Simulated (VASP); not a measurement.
# Li2F (R-3m) in VASP: single point with HSE06

Aim: the single point of Li2F with HSE06.

All numbers are computed with VASP 6.6.1; they aren't measurements. Logs are shortened: lines on timing, memory, paths and dates and some standing lists are left out, and cuts for length are marked.

**1. The cell of the first run**

The structure is trigonal, space group R-3m (No. 166). Conventional cell: a = 3.792 Å, b = 3.792 Å, c = 8.340 Å, α = 90.00°, β = 90.00°, γ = 120.00°. Within 2.8 Å of F (site symmetry -3m) lie 8 Li at 2.09 to 2.30 Å. Within 2.8 Å of Li (site symmetry 3m) lie 4 F at 2.09 to 2.30 Å and 6 Li at 2.59 Å.

**2. Single point, HSE06**

Input file POSCAR:

```
Li2F
1.0
    1.8961770000      1.0947600000      2.7800870000
   -1.8961770000      1.0947600000      2.7800870000
    0.0000000000     -2.1895200000      2.7800870000
F Li
1 2
Direct
    0.0000000000      0.0000000000      0.0000000000
    0.2500000000      0.2500000000      0.2500000000
    0.7500000000      0.7500000000      0.7500000000
```

Input file INCAR.step1:

```
ALGO = Normal
EDIFF = 1E-5
ENCUT = 650
GGA = PE
GGA_COMPAT = False
ISIF = 2
ISMEAR = -1
LASPH = True
LCHARG = False
LREAL = False
LWAVE = True
NBANDS = 14
NELM = 120
PREC = Accurate
SIGMA = 0.1
```

Input file INCAR.step2:

```
ALGO = Normal
EDIFF = 1E-6
ENCUT = 650
GGA = PE
GGA_COMPAT = False
HFSCREEN = 0.2079
ISIF = 2
ISMEAR = -1
ISTART = 1
LASPH = True
LCHARG = False
LHFCALC = True
LREAL = False
LWAVE = False
NBANDS = 14
NELM = 120
PREC = Accurate
PRECFOCK = Normal
SIGMA = 0.1
```

Input file KPOINTS:

```
k-points
0
Gamma
  4 4 4
```

Potentials or basis: VASP PAW PBE potentials, release 64 (F, Li_sv).

Started as:

```bash
> cat potpaw_PBE.64/F/POTCAR potpaw_PBE.64/Li_sv/POTCAR > POTCAR
> cp INCAR.step1 INCAR
> mpirun -np 1 vasp_std > vasp.out
> cp INCAR.step2 INCAR
> mpirun -np 1 vasp_std > vasp.out
```

OUTCAR:

```text
EDIFF = 1E-6
   ENCUT = 650
   GGA = PE
   HFSCREEN = 0.2079
   ISIF = 2
   ISMEAR = -1
   ISTART = 1
   LASPH = True
   LHFCALC = True
   LREAL = False
   NELM = 120
   PREC = Accurate
   PRECFOCK = Normal

 ion  position               nearest neighbor table
   1  0.000  0.000  0.000-   2 2.09   3 2.09
   2  0.250  0.250  0.250-   1 2.09   3 2.59   3 2.59   3 2.59   3 2.59   3 2.59   3 2.59
   3  0.750  0.750  0.750-   1 2.09   2 2.59   2 2.59   2 2.59   2 2.59   2 2.59   2 2.59

  LATTYP: Found a trigonal (rhomboedric) cell.
 ALAT       =     3.5387683674
 COS(alpha) =     0.4257715896

  Lattice vectors:

 A1 = (   1.8961770000,   1.0947600000,   2.7800870000)
 A2 = (  -1.8961770000,   1.0947600000,   2.7800870000)
 A3 = (   0.0000000000,  -2.1895200000,   2.7800870000)

Analysis of symmetry for initial positions (statically):
=====================================================================
 Subroutine PRICEL returns:
 Original cell was already a primitive cell.

 Routine SETGRP: Setting up the symmetry group for a
 trigonal (rhombohedral) supercell.

 Subroutine GETGRP returns: Found 12 space group operations
 (whereof 12 operations were pure point group operations)
 out of a pool of 12 trial point group operations.

The static configuration has the point symmetry D_3d.

Analysis of symmetry for dynamics (positions and initial velocities):
=====================================================================
 Subroutine PRICEL returns:
 Original cell was already a primitive cell.

 Routine SETGRP: Setting up the symmetry group for a
 trigonal (rhombohedral) supercell.

 Subroutine GETGRP returns: Found 12 space group operations
 (whereof 12 operations were pure point group operations)
 out of a pool of 12 trial point group operations.

The dynamic configuration has the point symmetry D_3d.

 Subroutine INISYM returns: Found 12 space group operations
 (whereof 12 operations are pure point group operations),
 and found     1 'primitive' translations

----------------------------------------------------------------------------------------

                                     Primitive cell

  volume of cell :      34.6264

  direct lattice vectors                    reciprocal lattice vectors
     1.896177000  1.094760000  2.780087000     0.263688464  0.152240369  0.119900324
    -1.896177000  1.094760000  2.780087000    -0.263688464  0.152240369  0.119900324
     0.000000000 -2.189520000  2.780087000     0.000000000 -0.304480739  0.119900324

  length of vectors
     3.538766791  3.538766791  3.538768367     0.327238176  0.327238176  0.327237846

  position of ions in fractional coordinates (direct lattice)
     0.000000000  0.000000000  0.000000000
     0.250000000  0.250000000  0.250000000
     0.750000000  0.750000000  0.750000000

  ion indices of the primitive-cell ions
   primitive index   ion index
                 1           1
                 2           2
                 3           3

----------------------------------------------------------------------------------------

 KPOINTS: k-points

Automatic generation of k-mesh.
 Grid dimensions read from file:
 generate k-points for:    4    4    4

 Generating k-lattice:

  Cartesian coordinates                     Fractional coordinates (reciprocal lattice)
     0.065922116  0.038060092  0.029975081     0.250000000  0.000000000  0.000000000
    -0.065922116  0.038060092  0.029975081     0.000000000  0.250000000  0.000000000
     0.000000000 -0.076120185  0.029975081     0.000000000  0.000000000  0.250000000

  Length of vectors
     0.081809544  0.081809544  0.081809462

  Shift w.r.t. Gamma in fractional coordinates (k-lattice)
     0.000000000  0.000000000  0.000000000

 Subroutine IBZKPT returns following result:
 ===========================================

 Found     13 irreducible k-points:

 Following reciprocal coordinates:
            Coordinates               Weight
  0.000000  0.000000  0.000000      1.000000
  0.250000  0.000000 -0.000000      6.000000
  0.500000  0.000000 -0.000000      3.000000
  0.250000  0.250000 -0.000000      6.000000
  0.500000  0.250000 -0.000000     12.000000
 -0.250000  0.250000  0.000000      6.000000
  0.500000  0.500000 -0.000000      3.000000
  0.250000  0.250000  0.250000      2.000000
  0.500000  0.250000  0.250000      6.000000
 -0.250000  0.250000  0.250000      6.000000
  0.500000  0.500000  0.250000      6.000000
 -0.250000  0.500000  0.250000      6.000000
  0.500000  0.500000  0.500000      1.000000
   k-points           NKPTS =     13   k-points in BZ     NKDIM =     64   number of bands    NBANDS=     14
   number of dos      NEDOS =    301   number of ions     NIONS =      3
   total plane-waves  NPLWV =  27000
   dimension x,y,z NGX =    30 NGY =   30 NGZ =   30
   dimension x,y,z NGXF=    60 NGYF=   60 NGZF=   60
   ions per type =               1   2
   NGX,Y,Z   is equivalent  to a cutoff of  14.09, 14.09, 14.09 a.u.
   NGXF,Y,Z  is equivalent  to a cutoff of  28.19, 28.19, 28.19 a.u.
 SYSTEM =  unknown system
   PREC   = accura    normal or accurate (medium, high low for compatibility)
   ISTART =      1    job   : 0-new  1-cont  2-samecut
   ICHARG =      0    charge: 1-file 2-atom 10-const
   ISPIN  =      1    spin polarized calculation?
   LNONCOLLINEAR =      F non collinear calculations
   LSORBIT =      F    spin-orbit coupling
   LASPH  =      T    aspherical Exc in radial PAW
   ENCUT  =  650.0 eV  47.77 Ry    6.91 a.u.   7.36  7.36  7.36*2*pi/ulx,y,z
   NELM   =    120;   NELMIN=  2; NELMDL=  0     # of ELM steps
   EDIFF  = 0.1E-05   stopping-criterion for ELM
   LREAL  =      F    real-space projection
   EDIFFG = 0.1E-04   stopping-criterion for IOM
   NSW    =      0    number of steps for IOM
   IBRION =     -1    ionic relax: 0-MD 1-quasi-New 2-CG
   NFREE  =      0    steps in history (QN), initial steepest desc. (CG)
   ISIF   =      2    stress and relaxation
   ISYM   =      3    0-nonsym 1-usesym 2-fastsym
   POTIM  = 0.5000    time-step for ionic-motion
   TEBEG  =    0.0;   TEEND  =   0.0 temperature during run
   PSTRESS=    0.0 pullay stress
   NELECT =      13.0000    total number of electrons
   NUPDOWN=      -1.0000    fix difference up-down
   EMIN   =  10.00;   EMAX   =-10.00  energy-range for DOS
   EFERMI =   0.00;   METHOD = LEGACY
   ISMEAR =    -1;   SIGMA  =   0.10  broadening in eV -4-tet -1-fermi 0-gaus
   EFERMI_NEDOS =   21; number of points for ismear=-14 and -15
   IALGO  =     38    algorithm
   IMIX   =      1    mixing-type and parameters
     AMIX     =   0.40;   BMIX     =  1.00
     AMIX_MAG =   1.60;   BMIX_MAG =  1.00
  volume/ion in A,a.u.               =      11.54        77.89
  Fermi-wavevector in a.u.,A,eV,Ry     =   1.181010  2.231785 18.977188  1.394784
  Thomas-Fermi vector in A             =   2.317291
   LORBIT       =      0    0 simple, 1 ext, 2 COOP (PROOUT), +10 PAW based schemes
   GGA     = PE    functional components
   LHFCALC =     T    Hartree Fock is set to
   PRECFOCK=normal    Normal, Fast or Accurate (Low or Medium for compatibility)
   ENCUT4O =  -1.0   cutoff for four orbital integrals eV
   NKREDX  =     1    reduce k-point grid by
   NKREDY  =     1    reduce k-point grid by
   NKREDZ  =     1    reduce k-point grid by
   AEXX    =    0.2500 exact exchange contribution
   HFSCREEN=    0.2079 screening length (either q_TF or 0.3 A-1)
   HFSCREENC=   0.2079 screening length for correlation (either q_TF or 0.3 A-1)
   ENCUTFOCK=  -1.0 apply spherical cutoff to Coloumb kernel
   IVDW    =     0    specifies the selected vdW correction
   LEPSILON=     F    determine dielectric tensor
   LRPA    =     F    only Hartree local field effects (RPA)
 non-spin polarized calculation
  energy-cutoff  :      650.00
  volume of cell :       34.63
 maximum number of plane-waves:      1320
 NGX is ok and might be reduce to    30

 number of electron      12.9999999 magnetization

 Free energy of the ion-electron system (eV)
  ---------------------------------------------------
  ext. energy  EPLUGINS =         0.00000000
  ---------------------------------------------------
  free energy    TOTEN  =       -11.45110877 eV

  energy without entropy =      -11.39524907  energy(sigma->0) =      -11.42317892

 E-fermi :   4.0322     XC(G=0):  -7.1675

 val. band max:        3.7909668598   @ k =  -0.2500   0.2500   0.0000
 cond. band min:       4.0594875734   @ k =  -0.2500   0.2500   0.2500
 fundamental gap:      0.2685207136
 Fermi energy:         4.0321927886

 k-point     1 :       0.0000    0.0000    0.0000
  band No.  band energies     occupation
      1     -47.8427      2.00000
      2     -47.7383      2.00000
      3     -25.2988      2.00000
      4      -5.1124      2.00000
      5      -5.0577      2.00000
      6      -5.0577      2.00000
      7       1.0323      2.00000
      8       9.7659      0.00000
      9       9.7659      0.00000
     10      11.6945      0.00000
     11      15.5199      0.00000
     12      15.5199      0.00000
     13      16.2113      0.00000
     14      18.4784      0.00000

 k-point     2 :       0.2500    0.0000   -0.0000
  band No.  band energies     occupation
      1     -47.8255      2.00000
      2     -47.7520      2.00000
      3     -25.2804      2.00000
      4      -5.6251      2.00000
      5      -5.1817      2.00000
      6      -5.1019      2.00000
      7       2.2940      2.00000
      8       8.4320      0.00000
      9      10.1451      0.00000
     10      11.4951      0.00000
     11      13.7694      0.00000
     12      14.6501      0.00000
     13      16.7112      0.00000
     14      19.2292      0.00000
[... 156 lines left out ...]
      1     -47.7855      2.00000
      2     -47.7851      2.00000
      3     -25.2438      2.00000
      4      -5.7587      2.00000
      5      -5.6109      2.00000
      6      -5.5495      2.00000
      7       4.6782      0.00312
      8       7.2593      0.00000
      9       9.0685      0.00000
     10       9.5341      0.00000
     11      14.8889      0.00000
     12      15.0218      0.00000
     13      18.3355      0.00000
     14      19.2181      0.00000

 k-point    13 :       0.5000    0.5000    0.5000
  band No.  band energies     occupation
      1     -47.7859      2.00000
      2     -47.7843      2.00000
      3     -25.2413      2.00000
      4      -6.2047      2.00000
      5      -5.2825      2.00000
      6      -5.2825      2.00000
      7       5.7203      0.00000
      8       6.1651      0.00000
      9       9.6097      0.00000
     10       9.6097      0.00000
     11      13.2708      0.00000
     12      13.2708      0.00000
     13      17.1736      0.00000
     14      20.0101      0.00000

------------------------ aborting loop because EDIFF is reached ----------------------------------------

  FORCE on cell =-STRESS in cart. coord.  units (eV):
  Direction    XX          YY          ZZ          XY          YZ          ZX
  --------------------------------------------------------------------------------------
  -------------------------------------------------------------------------------------
  Total        0.9967929      0.9967960     -0.0502450      0.0000000     -0.0000000     -0.0000000
  in kB       46.1219971     46.1221403     -2.3248540      0.0000000     -0.0000000     -0.0000000
  external PRESSURE =      29.9730945 kB  Pullay stress =       0.0000000 kB

 VOLUME and BASIS-vectors are now :
 -----------------------------------------------------------------------------
  energy-cutoff  :      650.00
  volume of cell :       34.63
      direct lattice vectors                 reciprocal lattice vectors
     1.896177000  1.094760000  2.780087000     0.263688464  0.152240369  0.119900324
    -1.896177000  1.094760000  2.780087000    -0.263688464  0.152240369  0.119900324
     0.000000000 -2.189520000  2.780087000     0.000000000 -0.304480739  0.119900324

 POSITION                                       TOTAL-FORCE (eV/Angst)
 -----------------------------------------------------------------------------------
      0.00000      0.00000      0.00000        -0.000000      0.000000      0.000000
      0.00000      0.00000      2.08507         0.000000      0.000000     -0.204384
      0.00000      0.00000      6.25520         0.000000     -0.000000      0.204384
 -----------------------------------------------------------------------------------
    total drift:                                0.000000      0.000000      0.000000

  FREE ENERGIE OF THE ION-ELECTRON SYSTEM (eV)
  ---------------------------------------------------
  free  energy   TOTEN  =       -11.4511087689 eV

  energy  without entropy=      -11.3952490718  energy(sigma->0) =      -11.42317892
```

Wall time 4.8 min (1 thread of Intel Xeon 8481C, shared host); peak memory 0.26 GiB.

Results:

- Free energy: -11.4511 eV
- Pressure: 3.0 GPa
- Largest force: 0.204 eV/Å
- Band gap on the k mesh: zero (an odd number of electrons rules out a gap without spin polarisation)

Forces in eV/Å, atoms in the order of the input:
```
F    0.000  0.000  0.000
Li   0.000  0.000 -0.204
Li   0.000  0.000  0.204
```

Levels at points of the mesh, in eV from the Fermi level:
```
           k point  band 2  band 3  band 4  band 5  band 6  band 7  band 8  band 9  band 10  band 11
(0.00, 0.00, 0.00)  -51.77  -29.33   -9.14   -9.09   -9.09   -3.00    5.73    5.73     7.66    11.49
(0.50, 0.00, 0.00)  -51.82  -29.29  -10.13   -9.29   -9.18    0.78    1.67    6.30     7.18     9.13
(0.50, 0.50, 0.00)  -51.80  -29.28   -9.86   -9.62   -9.45   -0.57    4.93    5.03     6.37     8.46
(0.50, 0.50, 0.50)  -51.82  -29.27  -10.24   -9.31   -9.31    1.69    2.13    5.58     5.58     9.24
```

Caveat: the k points lie up to 0.51 Å⁻¹ apart, too coarse for converged energies and pressures of a metal; the PAW data sets were made with another functional, which shifts forces and pressure a little.

The gap in the log of VASP goes by the Fermi energy; the results here count the filled bands.